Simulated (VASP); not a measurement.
# TiOs3 (Pm-3m) in VASP: further runs

Runs on TiOs3. Level: PBEsol. Tasks: single point, relaxation of cell and atoms.

Everything below comes from runs of VASP 6.6.1. Logs are shortened: lines on timing, memory, paths and dates and some standing lists are left out, and cuts for length are marked.

### 1 The cell of the first run

It takes space group Pm-3m (No. 221, cubic). Conventional cell: a = 3.844 Å, b = 3.844 Å, c = 3.844 Å, α = 90.00°, β = 90.00°, γ = 90.00°. Ti (site symmetry m-3m) has 12 Os at 2.72 Å within 3.6 Å. Within 3.6 Å of Os (site symmetry 4/mmm) lie 4 Ti at 2.72 Å and 8 Os at 2.72 Å.

### 2 Single point, PBEsol

Contents of INCAR:

```
  PREC = Accurate
  ENCUT = 600
  EDIFF = 1E-6
  ISMEAR = -1
  SIGMA = 0.05
  LREAL = False
  LASPH = True
  NELM = 120
  ALGO = Normal
  ISIF = 2
  LWAVE = False
  LCHARG = True
  GGA = PS
  LELF = True
  LVHAR = True
  NBANDS = 26
  GGA_COMPAT = False
```

Contents of KPOINTS:

```
Automatic mesh
0
Gamma
  7 7 7
```

Contents of POSCAR:

```
TiOs3
1.0
    3.8437574451      0.0000000000      0.0000000000
    0.0000000000      3.8437574451      0.0000000000
    0.0000000000      0.0000000000      3.8437574451
Ti Os
1 3
Direct
    0.0000000000      0.0000000000      0.0000000000
    0.0000000000      0.5000000000      0.5000000000
    0.5000000000      0.0000000000      0.5000000000
    0.5000000000      0.5000000000      0.0000000000
```

Potentials or basis: VASP PAW PBE potentials, release 64 (Ti_sv, Os).

The run is started by

```sh
> cat potpaw_PBE.64/Ti_sv/POTCAR potpaw_PBE.64/Os/POTCAR > POTCAR
> mpirun -np 1 vasp_std > vasp.out
```

OUTCAR:

```text
PREC = Accurate
   ENCUT = 600
   EDIFF = 1E-6
   ISMEAR = -1
   LREAL = False
   LASPH = True
   NELM = 120
   ISIF = 2
   GGA = PS

 ion  position               nearest neighbor table
   1  0.000  0.000  0.000-   2 2.72   3 2.72   4 2.72   2 2.72   3 2.72   2 2.72   4 2.72   2 2.72
                             3 2.72   4 2.72   3 2.72   4 2.72
   2  0.000  0.500  0.500-   1 2.72   3 2.72   4 2.72   1 2.72   4 2.72   1 2.72   3 2.72   1 2.72
                             3 2.72   4 2.72   4 2.72   3 2.72
   3  0.500  0.000  0.500-   1 2.72   2 2.72   4 2.72   1 2.72   4 2.72   2 2.72   4 2.72   4 2.72
                             1 2.72   2 2.72   1 2.72   2 2.72
   4  0.500  0.500  0.000-   1 2.72   2 2.72   3 2.72   2 2.72   3 2.72   1 2.72   3 2.72   3 2.72
                             1 2.72   2 2.72   2 2.72   1 2.72

  LATTYP: Found a simple cubic cell.
 ALAT       =     3.8437574451

  Lattice vectors:

 A1 = (   3.8437574451,   0.0000000000,   0.0000000000)
 A2 = (   0.0000000000,   3.8437574451,   0.0000000000)
 A3 = (   0.0000000000,   0.0000000000,   3.8437574451)

Analysis of symmetry for initial positions (statically):
=====================================================================
 Subroutine PRICEL returns:
 Original cell was already a primitive cell.

 Routine SETGRP: Setting up the symmetry group for a
 simple cubic supercell.

 Subroutine GETGRP returns: Found 48 space group operations
 (whereof 48 operations were pure point group operations)
 out of a pool of 48 trial point group operations.

The static configuration has the point symmetry O_h .

Analysis of symmetry for dynamics (positions and initial velocities):
=====================================================================
 Subroutine PRICEL returns:
 Original cell was already a primitive cell.

 Routine SETGRP: Setting up the symmetry group for a
 simple cubic supercell.

 Subroutine GETGRP returns: Found 48 space group operations
 (whereof 48 operations were pure point group operations)
 out of a pool of 48 trial point group operations.

The dynamic configuration has the point symmetry O_h .

 Subroutine INISYM returns: Found 48 space group operations
 (whereof 48 operations are pure point group operations),
 and found     1 'primitive' translations

----------------------------------------------------------------------------------------

                                     Primitive cell

  volume of cell :      56.7895

  direct lattice vectors                    reciprocal lattice vectors
     3.843757445  0.000000000  0.000000000     0.260162098  0.000000000  0.000000000
     0.000000000  3.843757445  0.000000000     0.000000000  0.260162098  0.000000000
     0.000000000  0.000000000  3.843757445     0.000000000  0.000000000  0.260162098

  length of vectors
     3.843757445  3.843757445  3.843757445     0.260162098  0.260162098  0.260162098

  position of ions in fractional coordinates (direct lattice)
     0.000000000  0.000000000  0.000000000
     0.000000000  0.500000000  0.500000000
     0.500000000  0.000000000  0.500000000
     0.500000000  0.500000000  0.000000000

  ion indices of the primitive-cell ions
   primitive index   ion index
                 1           1
                 2           2
                 3           3
                 4           4

----------------------------------------------------------------------------------------

 KPOINTS: Automatic mesh

Automatic generation of k-mesh.
 Grid dimensions read from file:
 generate k-points for:    7    7    7

 Generating k-lattice:

  Cartesian coordinates                     Fractional coordinates (reciprocal lattice)
     0.037166014  0.000000000  0.000000000     0.142857143  0.000000000  0.000000000
     0.000000000  0.037166014  0.000000000     0.000000000  0.142857143  0.000000000
     0.000000000  0.000000000  0.037166014     0.000000000  0.000000000  0.142857143

  Length of vectors
     0.037166014  0.037166014  0.037166014

  Shift w.r.t. Gamma in fractional coordinates (k-lattice)
     0.000000000  0.000000000  0.000000000

 Subroutine IBZKPT returns following result:
 ===========================================

 Found     20 irreducible k-points:

 Following reciprocal coordinates:
            Coordinates               Weight
  0.000000  0.000000  0.000000      1.000000
  0.142857  0.000000  0.000000      6.000000
  0.285714  0.000000  0.000000      6.000000
  0.428571  0.000000  0.000000      6.000000
  0.142857  0.142857  0.000000     12.000000
  0.285714  0.142857  0.000000     24.000000
[... 12 lines left out ...]
  0.428571  0.428571  0.285714     24.000000
  0.428571  0.428571  0.428571      8.000000
   k-points           NKPTS =     20   k-points in BZ     NKDIM =     20   number of bands    NBANDS=     26
   number of dos      NEDOS =    301   number of ions     NIONS =      4
   total plane-waves  NPLWV =  32768
   dimension x,y,z NGX =    32 NGY =   32 NGZ =   32
   dimension x,y,z NGXF=    64 NGYF=   64 NGZF=   64
   ions per type =               1   3
   NGX,Y,Z   is equivalent  to a cutoff of  13.84, 13.84, 13.84 a.u.
   NGXF,Y,Z  is equivalent  to a cutoff of  27.68, 27.68, 27.68 a.u.
 SYSTEM =  unknown system
   PREC   = accura    normal or accurate (medium, high low for compatibility)
   ISTART =      0    job   : 0-new  1-cont  2-samecut
   ICHARG =      2    charge: 1-file 2-atom 10-const
   ISPIN  =      1    spin polarized calculation?
   LNONCOLLINEAR =      F non collinear calculations
   LSORBIT =      F    spin-orbit coupling
   LASPH  =      T    aspherical Exc in radial PAW
   ENCUT  =  600.0 eV  44.10 Ry    6.64 a.u.   7.68  7.68  7.68*2*pi/ulx,y,z
   NELM   =    120;   NELMIN=  2; NELMDL= -5     # of ELM steps
   EDIFF  = 0.1E-05   stopping-criterion for ELM
   LREAL  =      F    real-space projection
   EDIFFG = 0.1E-04   stopping-criterion for IOM
   NSW    =      0    number of steps for IOM
   IBRION =     -1    ionic relax: 0-MD 1-quasi-New 2-CG
   NFREE  =      0    steps in history (QN), initial steepest desc. (CG)
   ISIF   =      2    stress and relaxation
   ISYM   =      2    0-nonsym 1-usesym 2-fastsym
   POTIM  = 0.5000    time-step for ionic-motion
   TEBEG  =    0.0;   TEEND  =   0.0 temperature during run
   PSTRESS=    0.0 pullay stress
   NELECT =      36.0000    total number of electrons
   NUPDOWN=      -1.0000    fix difference up-down
   EMIN   =  10.00;   EMAX   =-10.00  energy-range for DOS
   EFERMI =   0.00;   METHOD = LEGACY
   ISMEAR =    -1;   SIGMA  =   0.05  broadening in eV -4-tet -1-fermi 0-gaus
   EFERMI_NEDOS =   21; number of points for ismear=-14 and -15
   IALGO  =     38    algorithm
   IMIX   =      4    mixing-type and parameters
     AMIX     =   0.40;   BMIX     =  1.00
     AMIX_MAG =   1.60;   BMIX_MAG =  1.00
  volume/ion in A,a.u.               =      14.20        95.81
  Fermi-wavevector in a.u.,A,eV,Ry     =   1.406327  2.657573 26.909004  1.977756
  Thomas-Fermi vector in A             =   2.528699
   LORBIT       =      0    0 simple, 1 ext, 2 COOP (PROOUT), +10 PAW based schemes
   GGA     = PS    functional components
   LHFCALC =     F    Hartree Fock is set to
   AEXX    =    0.0000 exact exchange contribution
   IVDW    =     0    specifies the selected vdW correction
   LEPSILON=     F    determine dielectric tensor
   LRPA    =     F    only Hartree local field effects (RPA)
 non-spin polarized calculation
  energy-cutoff  :      600.00
  volume of cell :       56.79
 maximum number of plane-waves:      1907
 NGX is ok and might be reduce to    32

 number of electron      36.0000004 magnetization

 Free energy of the ion-electron system (eV)
  ---------------------------------------------------
  ext. energy  EPLUGINS =         0.00000000
  ---------------------------------------------------
  free energy    TOTEN  =       -45.58729327 eV

  energy without entropy =      -45.54184401  energy(sigma->0) =      -45.56456864

 E-fermi :   8.9329     XC(G=0): -13.7183

 val. band max:        8.8830560351   @ k =   0.2857   0.2857   0.1429
 cond. band min:       8.9507898158   @ k =   0.4286   0.0000   0.0000
 fundamental gap:      0.0677337807
 Fermi energy:         8.9328652689

 k-point     1 :       0.0000    0.0000    0.0000
  band No.  band energies     occupation
      1     -47.1284      2.00000
      2     -23.5108      2.00000
      3     -23.5108      2.00000
      4     -23.5108      2.00000
      5      -0.5892      2.00000
      6       2.2712      2.00000
[... 18 lines left out ...]
     25      12.7298      0.00000
     26      13.4109      0.00000

 k-point     2 :       0.1429    0.0000    0.0000
  band No.  band energies     occupation
      1     -47.1277      2.00000
      2     -23.5192      2.00000
      3     -23.5125      2.00000
      4     -23.5125      2.00000
      5      -0.2893      2.00000
      6       2.4824      2.00000
[... 18 lines left out ...]
     25      12.5770      0.00000
     26      13.4106      0.00000

 k-point     3 :       0.2857    0.0000    0.0000
  band No.  band energies     occupation
      1     -47.1262      2.00000
      2     -23.5380      2.00000
      3     -23.5165      2.00000
      4     -23.5165      2.00000
      5       0.5425      2.00000
      6       3.0101      2.00000
[... 18 lines left out ...]
     25      12.5223      0.00000
     26      13.4104      0.00000

 k-point     4 :       0.4286    0.0000    0.0000
  band No.  band energies     occupation
      1     -47.1251      2.00000
      2     -23.5530      2.00000
      3     -23.5196      2.00000
      4     -23.5196      2.00000
      5       1.5759      2.00000
      6       3.2347      2.00000
[... 18 lines left out ...]
     25      12.5246      0.00000
     26      13.4106      0.00000
[... 380 lines left out ...]
      1     -47.1244      2.00000
      2     -23.5394      2.00000
      3     -23.5323      2.00000
      4     -23.5242      2.00000
      5       2.3963      2.00000
      6       3.2565      2.00000
[... 18 lines left out ...]
     25      12.5540      0.00000
     26      12.7695      0.00000

 k-point    19 :       0.4286    0.4286    0.2857
  band No.  band energies     occupation
      1     -47.1245      2.00000
      2     -23.5349      2.00000
      3     -23.5311      2.00000
      4     -23.5261      2.00000
      5       2.5757      2.00000
      6       2.9788      2.00000
[... 18 lines left out ...]
     25      12.5271      0.00000
     26      13.2746      0.00000

 k-point    20 :       0.4286    0.4286    0.4286
  band No.  band energies     occupation
      1     -47.1248      2.00000
      2     -23.5298      2.00000
      3     -23.5266      2.00000
      4     -23.5266      2.00000
      5       2.4250      2.00000
      6       2.6431      2.00000
[... 18 lines left out ...]
     25      12.6792      0.00000
     26      13.0563      0.00000

------------------------ aborting loop because EDIFF is reached ----------------------------------------

  FORCE on cell =-STRESS in cart. coord.  units (eV):
  Direction    XX          YY          ZZ          XY          YZ          ZX
  --------------------------------------------------------------------------------------
  -------------------------------------------------------------------------------------
  Total        0.1220017      0.1220017      0.1220017      0.0000000      0.0000000     -0.0000000
  in kB        3.4419803      3.4419803      3.4419803      0.0000000      0.0000000     -0.0000000
  external PRESSURE =       3.4419803 kB  Pullay stress =       0.0000000 kB

 VOLUME and BASIS-vectors are now :
 -----------------------------------------------------------------------------
  energy-cutoff  :      600.00
  volume of cell :       56.79
      direct lattice vectors                 reciprocal lattice vectors
     3.843757445  0.000000000  0.000000000     0.260162098  0.000000000  0.000000000
     0.000000000  3.843757445  0.000000000     0.000000000  0.260162098  0.000000000
     0.000000000  0.000000000  3.843757445     0.000000000  0.000000000  0.260162098

 POSITION                                       TOTAL-FORCE (eV/Angst)
 -----------------------------------------------------------------------------------
      0.00000      0.00000      0.00000         0.000000      0.000000      0.000000
      0.00000      1.92188      1.92188         0.000000      0.000000      0.000000
      1.92188      0.00000      1.92188         0.000000      0.000000      0.000000
      1.92188      1.92188      0.00000         0.000000      0.000000      0.000000
 -----------------------------------------------------------------------------------
    total drift:                                0.000000     -0.000000     -0.000000

  FREE ENERGIE OF THE ION-ELECTRON SYSTEM (eV)
  ---------------------------------------------------
  free  energy   TOTEN  =       -45.5872932709 eV

  energy  without entropy=      -45.5418440095  energy(sigma->0) =      -45.56456864
```

It took 44 s on 1 thread of Intel Xeon (Emerald Rapids), shared host; peak memory 0.19 GiB.

What came out:

- Free energy: -45.5873 eV
- Pressure: 0.3 GPa
- Band gap on the k mesh: zero (bands 18 and 19 overlap by 3.64 eV)

Caveat: the PAW data sets were made with another functional, which shifts forces and pressure a little; spin-orbit coupling is left out, which moves the levels of the heavy elements.

(Continued in part 2 of 2.)

The gap in the log of VASP goes by the Fermi energy; the results here count the filled bands.